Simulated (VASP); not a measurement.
# Al3BSb2 (P3m1) in VASP: relaxation of cell and atoms with PBE

Aim: the relaxation of cell and atoms of Al3BSb2 with PBE.

All numbers are computed with VASP 6.6.1; they aren't measurements. Logs are shortened: lines on timing, memory, paths and dates and some standing lists are left out, and cuts for length are marked.

**1. The cell of the first run**

The structure is trigonal, space group P3m1 (No. 156). Conventional cell: a = 3.720 Å, b = 3.720 Å, c = 9.110 Å, α = 90.00°, β = 90.00°, γ = 120.00°. Al (site symmetry 3m) has 1 Sb at 2.28 Å and 3 B at 2.28 Å within 3.0 Å. Within 3.0 Å of Al (site symmetry 3m) lie 1 B at 2.28 Å and 3 Sb at 2.28 Å. Within 3.0 Å of Al (site symmetry 3m) lie 4 Sb at 2.28 Å. B (site symmetry 3m) has 4 Al at 2.28 Å within 3.0 Å. Sb (site symmetry 3m) has 4 Al at 2.28 Å within 3.0 Å. Within 3.0 Å of Sb (site symmetry 3m) lie 4 Al at 2.28 Å.

**2. Relaxation of cell and atoms, PBE**

File INCAR:

```
PREC = Accurate
ENCUT = 560
EDIFF = 1E-7
ISMEAR = 0
SIGMA = 0.2
LREAL = False
LASPH = True
NELM = 120
ALGO = Normal
ISIF = 3
LWAVE = False
LCHARG = False
GGA = PE
IBRION = 2
NSW = 36
EDIFFG = -0.08
GGA_COMPAT = False
NELMIN = 4
```

File KPOINTS:

```
regular mesh
0
Gamma
  5 5 2
```

File POSCAR:

```
Al3BSb2
1.0
    3.7200000000      0.0000000000      0.0000000000
   -1.8600000000      3.2216145000      0.0000000000
    0.0000000000      0.0000000000      9.1100000000
Al B Sb
3 1 2
Direct
    0.6666666700      0.3333333300      0.9167000000
    0.0000000000      0.0000000000      0.2500000000
    0.3333333300      0.6666666700      0.5833000000
    0.0000000000      0.0000000000      0.0000000000
    0.6666666700      0.3333333300      0.6667000000
    0.3333333300      0.6666666700      0.3333000000
```

Potentials or basis: VASP PAW PBE potentials, release 64 (Al, B, Sb_d_GW).

Command:

```
$ cat potpaw_PBE.64/Al/POTCAR potpaw_PBE.64/B/POTCAR potpaw_PBE.64/Sb_d_GW/POTCAR > POTCAR
$ mpirun -np 1 vasp_std > vasp.out
```

OUTCAR:

```text
PREC = Accurate
   ENCUT = 560
   EDIFF = 1E-7
   ISMEAR = 0
   LREAL = False
   LASPH = True
   NELM = 120
   ISIF = 3
   GGA = PE
   IBRION = 2
   NSW = 36
   EDIFFG = -0.08
   NELMIN = 4

 ion  position               nearest neighbor table
   1  0.667  0.333  0.917-   5 2.28   4 2.28   4 2.28   4 2.28
   2  0.000  0.000  0.250-   4 2.28   6 2.28   6 2.28   6 2.28
   3  0.333  0.667  0.583-   6 2.28   5 2.28   5 2.28   5 2.28
   4  0.000  0.000  0.000-   2 2.28   1 2.28   1 2.28   1 2.28
   5  0.667  0.333  0.667-   1 2.28   3 2.28   3 2.28   3 2.28
   6  0.333  0.667  0.333-   3 2.28   2 2.28   2 2.28   2 2.28

  LATTYP: Found a hexagonal cell.
 ALAT       =     3.7200000000
 C/A-ratio  =     2.4489247312

  Lattice vectors:

 A1 = (   3.7200000000,   0.0000000000,   0.0000000000)
 A2 = (  -1.8600000000,   3.2216145000,   0.0000000000)
 A3 = (   0.0000000000,   0.0000000000,   9.1100000000)

Analysis of symmetry for initial positions (statically):
=====================================================================
 Subroutine PRICEL returns:
 Original cell was already a primitive cell.

 Routine SETGRP: Setting up the symmetry group for a
 hexagonal supercell.

 Subroutine GETGRP returns: Found  6 space group operations
 (whereof  6 operations were pure point group operations)
 out of a pool of 24 trial point group operations.

The static configuration has the point symmetry C_3v.

Analysis of symmetry for dynamics (positions and initial velocities):
=====================================================================
 Subroutine PRICEL returns:
 Original cell was already a primitive cell.

 Routine SETGRP: Setting up the symmetry group for a
 hexagonal supercell.

 Subroutine GETGRP returns: Found  6 space group operations
 (whereof  6 operations were pure point group operations)
 out of a pool of 24 trial point group operations.

The dynamic configuration has the point symmetry C_3v.

 Subroutine INISYM returns: Found  6 space group operations
 (whereof  6 operations are pure point group operations),
 and found     1 'primitive' translations

----------------------------------------------------------------------------------------

                                     Primitive cell

  volume of cell :     109.1779

  direct lattice vectors                    reciprocal lattice vectors
     3.720000000  0.000000000  0.000000000     0.268817204  0.155201685  0.000000000
    -1.860000000  3.221614500  0.000000000     0.000000000  0.310403371  0.000000000
     0.000000000  0.000000000  9.110000000     0.000000000  0.000000000  0.109769484

  length of vectors
     3.720000000  3.719999998  9.110000000     0.310403371  0.310403371  0.109769484

  position of ions in fractional coordinates (direct lattice)
     0.666666670  0.333333330  0.916700000
     0.000000000  0.000000000  0.250000000
     0.333333330  0.666666670  0.583300000
     0.000000000  0.000000000  0.000000000
     0.666666670  0.333333330  0.666700000
     0.333333330  0.666666670  0.333300000

  ion indices of the primitive-cell ions
   primitive index   ion index
                 1           1
                 2           2
                 3           3
                 4           4
                 5           5
                 6           6

----------------------------------------------------------------------------------------

 KPOINTS: regular mesh

Automatic generation of k-mesh.
 Grid dimensions read from file:
 generate k-points for:    5    5    2

 Generating k-lattice:

  Cartesian coordinates                     Fractional coordinates (reciprocal lattice)
     0.053763441  0.031040337  0.000000000     0.200000000  0.000000000  0.000000000
     0.000000000  0.062080674  0.000000000     0.000000000  0.200000000  0.000000000
     0.000000000  0.000000000  0.054884742     0.000000000  0.000000000  0.500000000

  Length of vectors
     0.062080674  0.062080674  0.054884742

  Shift w.r.t. Gamma in fractional coordinates (k-lattice)
     0.000000000  0.000000000  0.000000000

 Subroutine IBZKPT returns following result:
 ===========================================

 Found     10 irreducible k-points:

 Following reciprocal coordinates:
            Coordinates               Weight
  0.000000  0.000000  0.000000      1.000000
  0.200000 -0.000000  0.000000      6.000000
  0.400000 -0.000000  0.000000      6.000000
  0.200000  0.200000  0.000000      6.000000
  0.400000  0.200000  0.000000      6.000000
  0.000000  0.000000  0.500000      1.000000
  0.200000 -0.000000  0.500000      6.000000
  0.400000 -0.000000  0.500000      6.000000
  0.200000  0.200000  0.500000      6.000000
  0.400000  0.200000  0.500000      6.000000
   k-points           NKPTS =     10   k-points in BZ     NKDIM =     10   number of bands    NBANDS=     25
   number of dos      NEDOS =    301   number of ions     NIONS =      6
   total plane-waves  NPLWV =  63000
   dimension x,y,z NGX =    30 NGY =   30 NGZ =   70
   dimension x,y,z NGXF=    60 NGYF=   60 NGZF=  140
   ions per type =               3   1   2
   NGX,Y,Z   is equivalent  to a cutoff of  13.41, 13.41, 12.77 a.u.
   NGXF,Y,Z  is equivalent  to a cutoff of  26.81, 26.81, 25.55 a.u.
 SYSTEM =  unknown system
   PREC   = accura    normal or accurate (medium, high low for compatibility)
   ISTART =      0    job   : 0-new  1-cont  2-samecut
   ICHARG =      2    charge: 1-file 2-atom 10-const
   ISPIN  =      1    spin polarized calculation?
   LNONCOLLINEAR =      F non collinear calculations
   LSORBIT =      F    spin-orbit coupling
   LASPH  =      T    aspherical Exc in radial PAW
   ENCUT  =  560.0 eV  41.16 Ry    6.42 a.u.   7.18  7.18 17.58*2*pi/ulx,y,z
   NELM   =    120;   NELMIN=  4; NELMDL= -5     # of ELM steps
   EDIFF  = 0.1E-06   stopping-criterion for ELM
   LREAL  =      F    real-space projection
   EDIFFG = -.8E-01   stopping-criterion for IOM
   NSW    =     36    number of steps for IOM
   IBRION =      2    ionic relax: 0-MD 1-quasi-New 2-CG
   NFREE  =      1    steps in history (QN), initial steepest desc. (CG)
   ISIF   =      3    stress and relaxation
   ISYM   =      2    0-nonsym 1-usesym 2-fastsym
   POTIM  = 0.5000    time-step for ionic-motion
   TEBEG  =    0.0;   TEEND  =   0.0 temperature during run
   PSTRESS=    0.0 pullay stress
   NELECT =      42.0000    total number of electrons
   NUPDOWN=      -1.0000    fix difference up-down
   EMIN   =  10.00;   EMAX   =-10.00  energy-range for DOS
   EFERMI =   0.00;   METHOD = LEGACY
   ISMEAR =     0;   SIGMA  =   0.20  broadening in eV -4-tet -1-fermi 0-gaus
   EFERMI_NEDOS =   21; number of points for ismear=-14 and -15
   IALGO  =     38    algorithm
   IMIX   =      4    mixing-type and parameters
     AMIX     =   0.40;   BMIX     =  1.00
     AMIX_MAG =   1.60;   BMIX_MAG =  1.00
  volume/ion in A,a.u.               =      18.20       122.79
  Fermi-wavevector in a.u.,A,eV,Ry     =   1.190638  2.249979 19.287866  1.417618
  Thomas-Fermi vector in A             =   2.326718
   LORBIT       =      0    0 simple, 1 ext, 2 COOP (PROOUT), +10 PAW based schemes
   GGA     = PE    functional components
   LHFCALC =     F    Hartree Fock is set to
   AEXX    =    0.0000 exact exchange contribution
   IVDW    =     0    specifies the selected vdW correction
   LEPSILON=     F    determine dielectric tensor
   LRPA    =     F    only Hartree local field effects (RPA)
 conjugate gradient relaxation of ions
 non-spin polarized calculation
 Gauss-broadening in eV      SIGMA  =   0.20
  energy-cutoff  :      560.00
  volume of cell :      109.18
 maximum number of plane-waves:      3301
 NGX is ok and might be reduce to    30

--------------------------------------- Ionic step        1  -------------------------------------------

 number of electron      42.0000025 magnetization

 Free energy of the ion-electron system (eV)
  ---------------------------------------------------
  ext. energy  EPLUGINS =         0.00000000
  ---------------------------------------------------
  free energy    TOTEN  =       -17.98487447 eV

  energy without entropy =      -17.94698337  energy(sigma->0) =      -17.96592892

 E-fermi :   6.4003     XC(G=0): -10.2587

 val. band max:        6.3675126446   @ k =   0.2000  -0.0000   0.5000
 cond. band min:       6.4330507367   @ k =   0.4000  -0.0000   0.5000
 fundamental gap:      0.0655380921
 Fermi energy:         6.4002628215

 k-point     1 :       0.0000    0.0000    0.0000
  band No.  band energies     occupation
      1     -22.3613      2.00000
      2     -22.3476      2.00000
      3     -22.3476      2.00000
      4     -22.3353      2.00000
      5     -22.3119      2.00000
      6     -22.3119      2.00000
[... 382 lines left out ...]
  FREE ENERGIE OF THE ION-ELECTRON SYSTEM (eV)
  ---------------------------------------------------
  free  energy   TOTEN  =       -23.5500100327 eV

  energy  without entropy=      -23.5035704588  energy(sigma->0) =      -23.52679025

 E-fermi :   3.7296     XC(G=0):  -9.0707

 val. band max:        3.5929289544   @ k =   0.2000  -0.0000   0.5000
 cond. band min:       3.7389276913   @ k =   0.4000  -0.0000   0.0000
 fundamental gap:      0.1459987369
 Fermi energy:         3.7296450842

 k-point     1 :       0.0000    0.0000    0.0000
  band No.  band energies     occupation
      1     -24.7446      2.00000
      2     -24.7446      2.00000
      3     -24.7377      2.00000
      4     -24.7228      2.00000
      5     -24.7228      2.00000
      6     -24.6127      2.00000
[... 269 lines left out ...]
     24       6.3533      0.00000
     25       6.8687      0.00000

[... ionic steps 4 to 11 ...]

--------------------------------------- Ionic step       12  -------------------------------------------

 number of electron      42.0000012 magnetization

------------------------ aborting loop because EDIFF is reached ----------------------------------------

  FORCE on cell =-STRESS in cart. coord.  units (eV):
  Direction    XX          YY          ZZ          XY          YZ          ZX
  --------------------------------------------------------------------------------------
  -------------------------------------------------------------------------------------
  Total        0.5574504      0.5574504      0.3548032      0.0000000      0.0000000      0.0000000
  in kB        6.3615209      6.3615209      4.0489487      0.0000000      0.0000000      0.0000000
  external PRESSURE =       5.5906635 kB  Pullay stress =       0.0000000 kB
[... 65 lines left out ...]
  energy  without entropy=      -24.2626847664  energy(sigma->0) =      -24.29322601

--------------------------------------- Ionic step       14  -------------------------------------------

 number of electron      42.0000018 magnetization

 Free energy of the ion-electron system (eV)
  ---------------------------------------------------
  ext. energy  EPLUGINS =         0.00000000
  ---------------------------------------------------
  free energy    TOTEN  =       -24.33149866 eV

  energy without entropy =      -24.27122420  energy(sigma->0) =      -24.30136143

 E-fermi :   4.1304     XC(G=0):  -9.2395

 val. band max:        4.1245720224   @ k =   0.2000  -0.0000   0.5000
 cond. band min:       4.1729216737   @ k =   0.0000   0.0000   0.0000
 fundamental gap:      0.0483496513
 Fermi energy:         4.1304427782

 k-point     1 :       0.0000    0.0000    0.0000
  band No.  band energies     occupation
      1     -24.4837      2.00000
      2     -24.4832      2.00000
      3     -24.4832      2.00000
      4     -24.4629      2.00000
      5     -24.4629      2.00000
      6     -24.4133      2.00000
[... 302 lines left out ...]
  FREE ENERGIE OF THE ION-ELECTRON SYSTEM (eV)
  ---------------------------------------------------
  free  energy   TOTEN  =       -24.3314986604 eV

  energy  without entropy=      -24.2712242040  energy(sigma->0) =      -24.30136143

 reached required accuracy - stopping structural energy minimisation
```

Wall time 7.3 min (1 thread of Intel Xeon Platinum 8559C (Emerald Rapids), shared host); peak memory 0.28 GiB.

What came out:

```
Free energy                           : -24.3315 eV
Relaxed volume                        : 23.67 Å³/atom
Relaxed cell                          : a = 3.905 Å, b = 3.905 Å, c = 10.751 Å, α = 90.00°, β = 90.00°, γ = 120.00°
Space group after relaxing (to 0.1 Å) : P3m1 (No. 156)
Energy gained by relaxing             : 1057.8 meV/atom
Ionic steps                           : 14
Pressure after relaxing               : -0.3 GPa
Largest force after relaxing          : 0.080 eV/Å
Band gap on the k mesh                : zero (bands 21 and 22 overlap by 1.85 eV)
```

Forces on the atoms (eV/Å):
```
Al   0.000  0.000 -0.047
Al   0.000  0.000  0.042
Al   0.000  0.000  0.076
B    0.000  0.000 -0.044
Sb   0.000  0.000 -0.080
Sb   0.000  0.000  0.052
```

Step by step:
```
step  energy change (eV)  largest force (eV/Å)  pressure (GPa)  volume (Å³)
   1              0.0000                5.7013           43.27       109.18
   2             -3.9088                0.7260           -8.47       206.70
   3             -5.5651                1.4793           -1.36       158.64
   4             -5.5663                1.5256           -1.00       157.52
   5             -5.5646                1.5718           -0.63       156.44
   6             -5.7364                1.2616           -0.32       154.26
   7             -5.9172                1.7305            1.40       148.31
   8             -5.9289                0.9343            0.78       149.93
   9             -6.0637                0.6680           -0.16       150.70
  10             -6.1923                0.5947           -1.79       152.16
  11             -6.2925                0.4817           -0.94       147.16
  12             -6.3383                0.3256            0.56       140.40
  13             -6.3389                0.3430            0.40       141.04
  14             -6.3466                0.0797           -0.30       142.00
```

Final structure:
```
Al B Sb
1.0
     3.90528    0.00000    0.00000
    -1.95264    3.38207    0.00000
     0.00000    0.00000   10.75087
Al B Sb
3 1 2
Cartesian
  1.9526 1.1274 10.4716
  3.9053 0.0000 1.9786
  0.0000 2.2547 6.1519
  1.9526 3.3821 10.6591
  1.9526 1.1274 7.5847
  0.0000 2.2547 3.4698
```

Levels at points of the mesh, in eV from the Fermi level:
| k point | band 18 | band 19 | band 20 | band 21 | band 22 | band 23 | band 24 | band 25 |
| --- | --- | --- | --- | --- | --- | --- | --- | --- |
| (0.00, 0.00, 0.00) | 0.43 | 0.75 | 0.75 | 1.27 | 1.27 | 1.77 | 3.71 | 4.05 |
| (0.00, 0.00, 0.50) | 0.38 | 0.95 | 0.95 | 1.09 | 1.09 | 3.27 | 3.61 | 4.19 |

Caveat: the k points lie up to 0.37 Å⁻¹ apart in the final cell, too coarse for converged energies and pressures of a metal; the volume moved by over 15 % at a fixed basis, so the end points are rough; spin-orbit coupling is left out, which moves the levels of the heavy elements; the relaxation stopped at a loose force limit of 0.08 eV/Å, so its end isn't a converged minimum.

The gap in the log of VASP goes by the Fermi energy; the results here count the filled bands.